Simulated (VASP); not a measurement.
# Sn3Se2S (P1) in VASP: single point with PBE

Aim: the single point of Sn3Se2S with PBE.

All numbers are computed with VASP 6.6.1; they aren't measurements. Logs are shortened: lines on timing, memory, paths and dates and some standing lists are left out, and cuts for length are marked.

### 1 The cell of the first run

The typed cell holds 12 atoms: a = 4.222 Å, b = 8.823 Å, c = 9.021 Å, α = 86.23°, β = 89.98°, γ = 89.86°.

### 2 Single point, PBE

The input, INCAR:

```
PREC = Accurate
ENCUT = 500
EDIFF = 1E-6
ISMEAR = 0
SIGMA = 0.1
LREAL = F
LASPH = T
NELM = 120
ALGO = Normal
ISIF = 2
LWAVE = F
LCHARG = F
GGA = PE
NBANDS = 72
GGA_COMPAT = F
```

The input, KPOINTS:

```
regular mesh
0
Gamma
  4 2 2
```

The input, POSCAR:

```
Sn3Se2S
1.0
    4.2223165012      0.0000000000      0.0000000000
    0.0221140022      8.8233157058      0.0000000000
    0.0039245332      0.5935165504      9.0014744734
Sn Se S
6 4 2
Direct
    0.7535541949      0.4822309049      0.2139265504
    0.7538359336      0.8003549258      0.5378442859
    0.7515400802      0.1369355051      0.8777638594
    0.2510261995      0.2193170231      0.4878557299
    0.2508167508      0.5438269249      0.8063142731
    0.2496867812      0.8838197439      0.1426692950
    0.7480551938      0.6799855736      0.9657728766
    0.7475513570      0.0166020150      0.3054418133
    0.2500531634      0.9613127195      0.6759922290
    0.2478710041      0.3013550272      0.0121504050
    0.7479079997      0.3312107015      0.6462988157
    0.2481013419      0.6430489356      0.3279698669
```

Potentials or basis: VASP PAW PBE potentials, release 64 (Sn_d, Se, S).

Launch:

```bash
$ cat potpaw_PBE.64/Sn_d/POTCAR potpaw_PBE.64/Se/POTCAR potpaw_PBE.64/S/POTCAR > POTCAR
$ mpirun -np 1 vasp_std > vasp.out
```

OUTCAR:

```text
PREC = Accurate
   ENCUT = 500
   EDIFF = 1E-6
   ISMEAR = 0
   LREAL = F
   LASPH = T
   NELM = 120
   ISIF = 2
   GGA = PE

 ion  position               nearest neighbor table
   1  0.754  0.482  0.214-   7 2.75  12 2.76  12 2.79  10 3.25
   2  0.754  0.800  0.538-   8 2.74   9 2.87   9 2.88  12 3.19  12 3.23
   3  0.752  0.137  0.878-  11 2.61  10 2.87  10 2.88   9 3.24   9 3.25
   4  0.251  0.219  0.488-   9 2.75  11 2.76  11 2.78   8 3.27
   5  0.251  0.544  0.806-  10 2.74   7 2.86   7 2.87  11 3.22  11 3.24
   6  0.250  0.884  0.143-  12 2.62   8 2.86   8 2.87   7 3.25   7 3.27
   7  0.748  0.680  0.966-   1 2.75   5 2.86   5 2.87   6 3.25   6 3.27
   8  0.748  0.017  0.305-   2 2.74   6 2.86   6 2.87   4 3.27
   9  0.250  0.961  0.676-   4 2.75   2 2.87   2 2.88   3 3.24   3 3.25
  10  0.248  0.301  0.012-   5 2.74   3 2.87   3 2.88   1 3.25
  11  0.748  0.331  0.646-   3 2.61   4 2.76   4 2.78   5 3.22   5 3.24
  12  0.248  0.643  0.328-   6 2.62   1 2.76   1 2.79   2 3.19   2 3.23

  LATTYP: Found a triclinic cell.
 ALAT       =     8.8233434181
 B/A-ratio  =     1.0224039322
 C/A-ratio  =     0.4785392907
 COS(alpha) =     0.0004350431
 COS(beta)  =     0.0025063064
 COS(gamma) =     0.0657934974

  Lattice vectors:

 A1 = (   0.0221140022,   8.8233157058,   0.0000000000)
 A2 = (   0.0039245332,   0.5935165504,   9.0014744734)
 A3 = (   4.2223165012,   0.0000000000,   0.0000000000)

Analysis of symmetry for initial positions (statically):
=====================================================================
 Subroutine PRICEL returns:
 Original cell was already a primitive cell.

 Routine SETGRP: Setting up the symmetry group for a
 triclinic supercell.

 Subroutine GETGRP returns: Found  1 space group operations
 (whereof  1 operations were pure point group operations)
 out of a pool of  2 trial point group operations.

The static configuration has the point symmetry C_1 .

Analysis of symmetry for dynamics (positions and initial velocities):
=====================================================================
 Subroutine PRICEL returns:
 Original cell was already a primitive cell.

 Routine SETGRP: Setting up the symmetry group for a
 triclinic supercell.

 Subroutine GETGRP returns: Found  1 space group operations
 (whereof  1 operations were pure point group operations)
 out of a pool of  2 trial point group operations.

The dynamic configuration has the point symmetry C_1 .

 Subroutine INISYM returns: Found  1 space group operations
 (whereof  1 operations are pure point group operations),
 and found     1 'primitive' translations

----------------------------------------------------------------------------------------

                                     Primitive cell

  volume of cell :     335.3484

  direct lattice vectors                    reciprocal lattice vectors
     4.222316501  0.000000000  0.000000000     0.236836817 -0.000593587 -0.000064119
     0.022114002  8.823315706  0.000000000     0.000000000  0.113336078 -0.007472869
     0.003924533  0.593516550  9.001474473     0.000000000  0.000000000  0.111092911

  length of vectors
     4.222316501  8.823343418  9.021021006     0.236837569  0.113582175  0.111092911

  position of ions in fractional coordinates (direct lattice)
     0.753554195  0.482230905  0.213926550
     0.753835934  0.800354926  0.537844286
     0.751540080  0.136935505  0.877763859
     0.251026199  0.219317023  0.487855730
     0.250816751  0.543826925  0.806314273
     0.249686781  0.883819744  0.142669295
     0.748055194  0.679985574  0.965772877
     0.747551357  0.016602015  0.305441813
     0.250053163  0.961312720  0.675992229
     0.247871004  0.301355027  0.012150405
     0.747908000  0.331210701  0.646298816
     0.248101342  0.643048936  0.327969867

  ion indices of the primitive-cell ions
   primitive index   ion index
                 1           1
                 2           2
                 3           3
                 4           4
                 5           5
                 6           6
                 7           7
                 8           8
                 9           9
                10          10
                11          11
                12          12

----------------------------------------------------------------------------------------

 KPOINTS: regular mesh

Automatic generation of k-mesh.
 Grid dimensions read from file:
 generate k-points for:    4    2    2

 Generating k-lattice:

  Cartesian coordinates                     Fractional coordinates (reciprocal lattice)
     0.059209204 -0.000148397 -0.000016030     0.250000000  0.000000000  0.000000000
     0.000000000  0.056668039 -0.003736434     0.000000000  0.500000000  0.000000000
     0.000000000  0.000000000  0.055546455     0.000000000  0.000000000  0.500000000

  Length of vectors
     0.059209392  0.056791087  0.055546455

  Shift w.r.t. Gamma in fractional coordinates (k-lattice)
     0.000000000  0.000000000  0.000000000

 Subroutine IBZKPT returns following result:
 ===========================================

 Found     12 irreducible k-points:

 Following reciprocal coordinates:
            Coordinates               Weight
  0.000000  0.000000  0.000000      1.000000
  0.250000  0.000000  0.000000      2.000000
  0.500000  0.000000  0.000000      1.000000
  0.000000  0.500000 -0.000000      1.000000
  0.250000  0.500000  0.000000      2.000000
  0.500000  0.500000  0.000000      1.000000
  0.000000  0.000000  0.500000      1.000000
  0.250000  0.000000  0.500000      2.000000
  0.500000  0.000000  0.500000      1.000000
  0.000000  0.500000  0.500000      1.000000
  0.250000  0.500000  0.500000      2.000000
  0.500000  0.500000  0.500000      1.000000
   k-points           NKPTS =     12   k-points in BZ     NKDIM =     12   number of bands    NBANDS=     72
   number of dos      NEDOS =    301   number of ions     NIONS =     12
   total plane-waves  NPLWV = 143360
   dimension x,y,z NGX =    32 NGY =   64 NGZ =   70
   dimension x,y,z NGXF=    64 NGYF=  128 NGZF=  140
   ions per type =               6   4   2
   NGX,Y,Z   is equivalent  to a cutoff of  12.60, 12.06, 12.90 a.u.
   NGXF,Y,Z  is equivalent  to a cutoff of  25.20, 24.12, 25.80 a.u.
 SYSTEM =  unknown system
   PREC   = accura    normal or accurate (medium, high low for compatibility)
   ISTART =      0    job   : 0-new  1-cont  2-samecut
   ICHARG =      2    charge: 1-file 2-atom 10-const
   ISPIN  =      1    spin polarized calculation?
   LNONCOLLINEAR =      F non collinear calculations
   LSORBIT =      F    spin-orbit coupling
   LASPH  =      T    aspherical Exc in radial PAW
   ENCUT  =  500.0 eV  36.75 Ry    6.06 a.u.   7.70 16.09 16.45*2*pi/ulx,y,z
   NELM   =    120;   NELMIN=  2; NELMDL= -5     # of ELM steps
   EDIFF  = 0.1E-05   stopping-criterion for ELM
   LREAL  =      F    real-space projection
   EDIFFG = 0.1E-04   stopping-criterion for IOM
   NSW    =      0    number of steps for IOM
   IBRION =     -1    ionic relax: 0-MD 1-quasi-New 2-CG
   NFREE  =      0    steps in history (QN), initial steepest desc. (CG)
   ISIF   =      2    stress and relaxation
   ISYM   =      2    0-nonsym 1-usesym 2-fastsym
   POTIM  = 0.5000    time-step for ionic-motion
   TEBEG  =    0.0;   TEEND  =   0.0 temperature during run
   PSTRESS=    0.0 pullay stress
   NELECT =     120.0000    total number of electrons
   NUPDOWN=      -1.0000    fix difference up-down
   EMIN   =  10.00;   EMAX   =-10.00  energy-range for DOS
   EFERMI =   0.00;   METHOD = LEGACY
   ISMEAR =     0;   SIGMA  =   0.10  broadening in eV -4-tet -1-fermi 0-gaus
   EFERMI_NEDOS =   21; number of points for ismear=-14 and -15
   IALGO  =     38    algorithm
   IMIX   =      4    mixing-type and parameters
     AMIX     =   0.40;   BMIX     =  1.00
     AMIX_MAG =   1.60;   BMIX_MAG =  1.00
  volume/ion in A,a.u.               =      27.95       188.59
  Fermi-wavevector in a.u.,A,eV,Ry     =   1.162260  2.196352 18.379396  1.350847
  Thomas-Fermi vector in A             =   2.298823
   LORBIT       =      0    0 simple, 1 ext, 2 COOP (PROOUT), +10 PAW based schemes
   GGA     = PE    functional components
   LHFCALC =     F    Hartree Fock is set to
   AEXX    =    0.0000 exact exchange contribution
   IVDW    =     0    specifies the selected vdW correction
   LEPSILON=     F    determine dielectric tensor
   LRPA    =     F    only Hartree local field effects (RPA)
 non-spin polarized calculation
 Gauss-broadening in eV      SIGMA  =   0.10
  energy-cutoff  :      500.00
  volume of cell :      335.35
 maximum number of plane-waves:      8532
 NGX is ok and might be reduce to    32

 number of electron     120.0000001 magnetization

 Free energy of the ion-electron system (eV)
  ---------------------------------------------------
  ext. energy  EPLUGINS =         0.00000000
  ---------------------------------------------------
  free energy    TOTEN  =       -50.43422232 eV

  energy without entropy =      -50.43422169  energy(sigma->0) =      -50.43422200

 E-fermi :   5.0478     XC(G=0):  -9.3523

 val. band max:        4.7401235710   @ k =   0.0000   0.0000   0.0000
 cond. band min:       5.3532513716   @ k =   0.0000   0.5000   0.5000
 fundamental gap:      0.6131278006
 Fermi energy:         5.0478404865

 k-point     1 :       0.0000    0.0000    0.0000
  band No.  band energies     occupation
      1     -16.4440      2.00000
      2     -16.4418      2.00000
      3     -16.4413      2.00000
      4     -16.4382      2.00000
      5     -16.4272      2.00000
      6     -16.4240      2.00000
[... 64 lines left out ...]
     71       8.4706      0.00000
     72       8.5558      0.00000
[... 823 lines left out ...]
     71       8.8653      0.00000
     72       8.9318      0.00000

------------------------ aborting loop because EDIFF is reached ----------------------------------------

  FORCE on cell =-STRESS in cart. coord.  units (eV):
  Direction    XX          YY          ZZ          XY          YZ          ZX
  --------------------------------------------------------------------------------------
  -------------------------------------------------------------------------------------
  Total        0.0694424      0.0423172     -0.1454898      0.0081942      0.0147755      0.0176588
  in kB        0.3317716      0.2021768     -0.6950992      0.0391492      0.0705923      0.0843675
  external PRESSURE =      -0.0537169 kB  Pullay stress =       0.0000000 kB

 VOLUME and BASIS-vectors are now :
 -----------------------------------------------------------------------------
  energy-cutoff  :      500.00
  volume of cell :      335.35
      direct lattice vectors                 reciprocal lattice vectors
     4.222316501  0.000000000  0.000000000     0.236836817 -0.000593587 -0.000064119
     0.022114002  8.823315706  0.000000000     0.000000000  0.113336078 -0.007472869
     0.003924533  0.593516550  9.001474473     0.000000000  0.000000000  0.111092911

 POSITION                                       TOTAL-FORCE (eV/Angst)
 -----------------------------------------------------------------------------------
      3.19325      4.38184      1.92565        -0.010162     -0.013938      0.007569
      3.20274      7.38100      4.84139        -0.006956     -0.011543     -0.004167
      3.17971      1.72919      7.90117        -0.007719     -0.017425     -0.016383
      1.06668      2.22465      4.39142        -0.000961      0.006266     -0.010655
      1.07422      5.27692      7.25802        -0.003465      0.003405     -0.023931
      1.07436      7.88290      1.28423         0.000330     -0.016774     -0.008149
      3.17735      6.57293      8.69338         0.004724      0.022503      0.001487
      3.15796      0.32777      2.74943         0.002849      0.014222      0.012820
      1.07972      8.88318      6.08493        -0.002227     -0.004170      0.012097
      1.05330      2.66616      0.10937         0.011870      0.006235      0.021666
      3.16777      3.30597      5.81764         0.000939      0.007376      0.009120
      1.06307      5.86848      2.95221         0.010778      0.003843     -0.001474
 -----------------------------------------------------------------------------------
    total drift:                               -0.000426      0.000228      0.000298

  FREE ENERGIE OF THE ION-ELECTRON SYSTEM (eV)
  ---------------------------------------------------
  free  energy   TOTEN  =       -50.4342223192 eV

  energy  without entropy=      -50.4342216853  energy(sigma->0) =      -50.43422200
```

Run time: 6.1 min. Hardware: 1 thread of Oxide Virtual Turin-like, shared host; peak memory 0.43 GiB.

What came out:

- Free energy: -50.4342 eV
- Pressure: 0.0 GPa
- Largest force: 0.025 eV/Å
- Band gap on the k mesh: 0.61 eV (least direct gap 0.67 eV)

Forces on the atoms (eV/Å):
```
Sn  -0.010 -0.014  0.008
Sn  -0.007 -0.012 -0.004
Sn  -0.008 -0.017 -0.016
Sn  -0.001  0.006 -0.011
Sn  -0.003  0.003 -0.024
Sn   0.000 -0.017 -0.008
Se   0.005  0.023  0.001
Se   0.003  0.014  0.013
Se  -0.002 -0.004  0.012
Se   0.012  0.006  0.022
S    0.001  0.007  0.009
S    0.011  0.004 -0.001
```

Stress tensor (GPa, compression positive):
```
 0.03  0.00  0.01
 0.00  0.02  0.01
 0.01  0.01 -0.07
```

Caveat: semilocal functionals underestimate gaps, and a narrow one can read as zero; spin-orbit coupling is left out, which moves the levels of the heavy elements.
